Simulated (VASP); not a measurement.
# Ta in VASP: single point with PBE+D3(BJ)

Aim: the single point of Ta with PBE+D3(BJ).

All numbers are computed with VASP 6.6.1; they aren't measurements. Logs are shortened: lines on timing, memory, paths and dates and some standing lists are left out, and cuts for length are marked.

## 1. The cell of the first run

The cell holds a slab with vacuum, 16 atoms: a = 6.570 Å, b = 6.570 Å, c = 24.743 Å, α = 90.00°, β = 90.00°, γ = 90.00°.

## 2. Single point, PBE+D3(BJ)

File INCAR:

```
SYSTEM = Ta
PREC = Accurate ; ENCUT = 520
EDIFF = 1E-6 ; ISMEAR = 0
SIGMA = 0.1 ; LREAL = Auto
LASPH = .True. ; NELM = 80
ALGO = Normal ; ISIF = 2
LWAVE = .False. ; LCHARG = .True.
LDIPOL = .True. ; IDIPOL = 3
DIPOL = 0.5 0.5 0.422 ; GGA = PE
IVDW = 12 ; LELF = .True.
LVHAR = .True. ; LVACPOTAV = .True.
NBANDS = 102
```

File KPOINTS:

```
Automatic mesh
0
Gamma
  3 3 1
  0 0 0
```

File POSCAR:

```
Ta
1.0
    6.5698933887      0.0000000000      0.0000000000
    0.0000000000      6.5698933887      0.0000000000
    0.0000000000      0.0000000000     24.7434200415
Ta
16
Direct
    0.2500000000      0.7500000000      0.3233182796
    0.2500000000      0.2500000000      0.3233182796
    0.7500000000      0.7500000000      0.3233182796
    0.7500000000      0.2500000000      0.3233182796
    0.5000000000      0.5000000000      0.3896984867
    0.5000000000      0.0000000000      0.3896984867
    0.0000000000      0.5000000000      0.3896984867
    0.0000000000      0.0000000000      0.3896984867
    0.7469692962      0.2469930583      0.4564269485
    0.7498376723      0.7535928508      0.4561908550
    0.2536061003      0.2500169905      0.4560816616
    0.2479467739      0.7478990863      0.4554279992
    0.0145677735      0.0107041115      0.5177405157
   -0.0047447941      0.4948611558      0.5162465206
    0.4784685328     -0.0206806044      0.5231980597
    0.5104921985      0.5137249360      0.5177042776
```

Potentials or basis: VASP PAW PBE potentials, release 64 (Ta_pv).

The run is started by

```console
$ cat potpaw_PBE.64/Ta_pv/POTCAR > POTCAR
$ mpirun -np 1 vasp_std > vasp.out
```

OUTCAR:

```text
SYSTEM = Ta
   PREC = Accurate
   ENCUT = 520
   EDIFF = 1E-6
   ISMEAR = 0
   LREAL = Auto
   LASPH = .True.
   NELM = 80
   ISIF = 2
   GGA = PE
   IVDW = 12
 IVDW          = 12

 ion  position               nearest neighbor table
   1  0.250  0.750  0.323-   5 2.84   6 2.84   7 2.84   8 2.84  12 3.27   3 3.28   2 3.28   2 3.28
                             3 3.28
   2  0.250  0.250  0.323-   5 2.84   6 2.84   7 2.84   8 2.84   1 3.28   4 3.28   1 3.28   4 3.28
                            11 3.29
   3  0.750  0.750  0.323-   5 2.84   6 2.84   7 2.84   8 2.84   1 3.28   4 3.28   4 3.28   1 3.28
                            10 3.29
   4  0.750  0.250  0.323-   5 2.84   6 2.84   7 2.84   8 2.84   2 3.28   3 3.28   3 3.28   2 3.28
                             9 3.29
   5  0.500  0.500  0.390-  11 2.83  12 2.84   3 2.84   4 2.84   1 2.84   2 2.84   9 2.85  10 2.86
                            16 3.17   7 3.28   6 3.28   6 3.28   7 3.28
   6  0.500  0.000  0.390-   9 2.83  11 2.83  10 2.83   4 2.84   1 2.84   2 2.84   3 2.84  12 2.85
                             5 3.28   8 3.28   5 3.28   8 3.28  15 3.31
   7  0.000  0.500  0.390-  12 2.82   2 2.84   3 2.84   4 2.84   1 2.84  11 2.86  10 2.86   9 2.87
                            14 3.13   8 3.28   5 3.28   8 3.28   5 3.28
   8  0.000  0.000  0.390-  10 2.83  12 2.84   3 2.84   4 2.84   1 2.84   2 2.84   9 2.85  11 2.86
                            13 3.17   7 3.28   6 3.28   7 3.28   6 3.28
   9  0.747  0.247  0.456-  14 2.74  16 2.79  13 2.79   6 2.83   5 2.85   8 2.85   7 2.87  15 2.99
                            11 3.24  10 3.24   4 3.29  10 3.33  11 3.33
  10  0.750  0.754  0.456-  16 2.70  14 2.77   6 2.83   8 2.83  15 2.85   5 2.86   7 2.86  13 2.86
                             9 3.24  12 3.27   3 3.29  12 3.30   9 3.33
  11  0.254  0.250  0.456-  13 2.70  14 2.77   5 2.83   6 2.83  15 2.85   7 2.86   8 2.86  16 2.86
                             9 3.24  12 3.27   2 3.29  12 3.30   9 3.33
  12  0.248  0.748  0.455-  15 2.72  13 2.78  16 2.78  14 2.79   7 2.82   5 2.84   8 2.84   6 2.85
                             1 3.27  11 3.27  10 3.27  10 3.30  11 3.30
  13  0.015  0.011  0.518-  11 2.70  12 2.78   9 2.79  10 2.86  15 3.06   8 3.17  14 3.18  14 3.39
                            15 3.53
  14  0.995  0.495  0.516-   9 2.74  11 2.77  10 2.77  12 2.79   7 3.13  13 3.18  16 3.19  16 3.39
                            13 3.39
  15  0.478  0.979  0.523-  12 2.72  11 2.85  10 2.85   9 2.99  13 3.06  16 3.07   6 3.31  16 3.52
                            13 3.53
  16  0.510  0.514  0.518-  10 2.70  12 2.78   9 2.79  11 2.86  15 3.07   5 3.17  14 3.19  14 3.39
                            15 3.52

  LATTYP: Found a simple tetragonal cell.
 ALAT       =     6.5698933887
 C/A-ratio  =     3.7661828857

  Lattice vectors:

 A1 = (   6.5698933887,   0.0000000000,   0.0000000000)
 A2 = (   0.0000000000,   6.5698933887,   0.0000000000)
 A3 = (   0.0000000000,   0.0000000000,  24.7434200415)

Analysis of symmetry for initial positions (statically):
=====================================================================
 Subroutine PRICEL returns:
 Original cell was already a primitive cell.
[... 152 lines left out ...]
  Fermi-wavevector in a.u.,A,eV,Ry     =   0.897540  1.696104 10.960544  0.805577
  Thomas-Fermi vector in A             =   2.020136
   LORBIT       =      0    0 simple, 1 ext, 2 COOP (PROOUT), +10 PAW based schemes
   GGA     = PE    functional components
   LHFCALC =     F    Hartree Fock is set to
   AEXX    =    0.0000 exact exchange contribution
   IVDW    =    12    specifies the selected vdW correction
   LEPSILON=     F    determine dielectric tensor
   LRPA    =     F    only Hartree local field effects (RPA)
 non-spin polarized calculation
 Gauss-broadening in eV      SIGMA  =   0.10
  energy-cutoff  :      520.00
  volume of cell :     1068.01
 maximum number of plane-waves:     28763
 NGX is ok and might be reduce to    50

 dipolmoment           0.000000      0.000000      0.017941 electrons x Angstroem

 number of electron     175.9999995 magnetization

 dipolmoment           0.000000      0.000000     -0.031723 electrons x Angstroem

 Free energy of the ion-electron system (eV)
  ---------------------------------------------------
  ext. energy  EPLUGINS =         0.00000000
  ---------------------------------------------------
  free energy    TOTEN  =      -173.93419482 eV

  energy without entropy =     -173.79886078  energy(sigma->0) =     -173.86652780

 E-fermi :  -1.1269     XC(G=0):  -4.3652

 val. band max:       -1.1343008125   @ k =  -0.3333   0.3333   0.0000
 cond. band min:      -1.1159695836   @ k =   0.3333   0.3333   0.0000
 fundamental gap:      0.0183312290
 Fermi energy:        -1.1268977931

 k-point     1 :       0.0000    0.0000    0.0000
  band No.  band energies     occupation
      1     -36.1004      2.00000
      2     -36.0998      2.00000
      3     -36.0888      2.00000
      4     -36.0884      2.00000
      5     -36.0800      2.00000
      6     -36.0766      2.00000
[... 504 lines left out ...]
     99      -0.5330      0.00000
    100      -0.3918      0.00000
 [bands above 100 left out]

------------------------ aborting loop because EDIFF is reached ----------------------------------------

 Edisp (eV)   -6.52243

 E8    (eV) :    -3.5721

  FORCE on cell =-STRESS in cart. coord.  units (eV):
  Direction    XX          YY          ZZ          XY          YZ          ZX
  --------------------------------------------------------------------------------------
  -------------------------------------------------------------------------------------
  Total     -18.66159   -18.68633    -4.84028     0.60968    -0.08802    -0.09675
  in kB     -27.99516   -28.03226    -7.26114     0.91461    -0.13204    -0.14513
  external pressure =      -21.10 kB  Pullay stress =        0.00 kB

 VOLUME and BASIS-vectors are now :
 -----------------------------------------------------------------------------
  energy-cutoff  :      520.00
  volume of cell :     1068.01
      direct lattice vectors                 reciprocal lattice vectors
     6.569893389  0.000000000  0.000000000     0.152209471  0.000000000  0.000000000
     0.000000000  6.569893389  0.000000000     0.000000000  0.152209471  0.000000000
     0.000000000  0.000000000 24.743420041     0.000000000  0.000000000  0.040414785

 POSITION                                       TOTAL-FORCE (eV/Angst)
 -----------------------------------------------------------------------------------
      1.64247      4.92742      8.00000         0.034978      0.034410      0.609083
      1.64247      1.64247      8.00000        -0.002981     -0.053209      0.609036
      4.92742      4.92742      8.00000        -0.054670     -0.003967      0.614403
      4.92742      1.64247      8.00000         0.020592      0.019323      0.653744
      3.28495      3.28495      9.64247         0.178391      0.022716     -0.589419
      3.28495      0.00000      9.64247        -0.064906     -0.071398     -0.766887
[... 8 lines left out ...]
      3.14349      6.43402     12.94571         0.141908      0.129958     -0.747564
      3.35388      3.37512     12.80977        -0.093912     -0.180385      0.115197
 -----------------------------------------------------------------------------------
    total drift:                                0.001730      0.001804      0.002728

  FREE ENERGIE OF THE ION-ELECTRON SYSTEM (eV)
  ---------------------------------------------------
  free  energy   TOTEN  =      -180.4566257569 eV

  energy  without entropy=     -180.3212917202  energy(sigma->0) =     -180.38895874

 vacuum level on the upper side and lower side of the slab         2.728         2.862
```

stdout:

```text
POSCAR found type information on POSCAR Ta
 POSCAR found :  1 types and      16 ions
 scaLAPACK will be used
 LDA part: xc-table for (Slater+PW92), standard interpolation
 POSCAR, INCAR and KPOINTS ok, starting setup
 FFT: planning ... GRIDC
 FFT: planning ... GRID_SOFT
 FFT: planning ... GRID
 WAVECAR not read
 entering main loop
 -----------------------------------------------------------------------------
|                                                                             |
|           W    W    AA    RRRRR   N    N  II  N    N   GGGG   !!!           |
|           W    W   A  A   R    R  NN   N  II  NN   N  G    G  !!!           |
|           W    W  A    A  R    R  N N  N  II  N N  N  G       !!!           |
|           W WW W  AAAAAA  RRRRR   N  N N  II  N  N N  G  GGG   !            |
|           WW  WW  A    A  R   R   N   NN  II  N   NN  G    G                |
|           W    W  A    A  R    R  N    N  II  N    N   GGGG   !!!           |
|                                                                             |
|     Did not find any points to average over, which means that no vacuum     |
|     field-free region was found. Please increase the size of  your cell     |
|     in the dimension of the dipole correction to obtain accurate            |
|     workfunction values.                                                    |
|                                                                             |
 -----------------------------------------------------------------------------
```

Wall time 18 min (1 thread of Intel Xeon 6975P-C (Granite Rapids), shared host); peak memory 1.1 GiB.

Results:

```yaml
Free_energy: -180.4566 eV
Largest_force: 0.773 eV/Å
Band_gap_on_the_k_mesh: zero (bands 88 and 89 overlap by 0.19 eV)
Dispersion_energy_per_atom: -0.408 eV
```

Forces on the atoms (eV/Å):
```
Ta   0.035  0.034  0.609
Ta  -0.003 -0.053  0.609
Ta  -0.055 -0.004  0.614
Ta   0.021  0.019  0.654
Ta   0.178  0.023 -0.589
Ta  -0.065 -0.071 -0.767
Ta  -0.178 -0.162 -0.610
Ta   0.012  0.165 -0.587
Ta   0.011  0.001  0.180
Ta   0.012  0.052  0.100
Ta   0.049  0.002  0.102
Ta   0.115  0.117  0.091
Ta  -0.193 -0.095  0.110
Ta   0.012  0.023  0.116
Ta   0.142  0.130 -0.748
Ta  -0.094 -0.180  0.115
```

Caveat: spin-orbit coupling is left out, which moves the levels of the heavy elements.
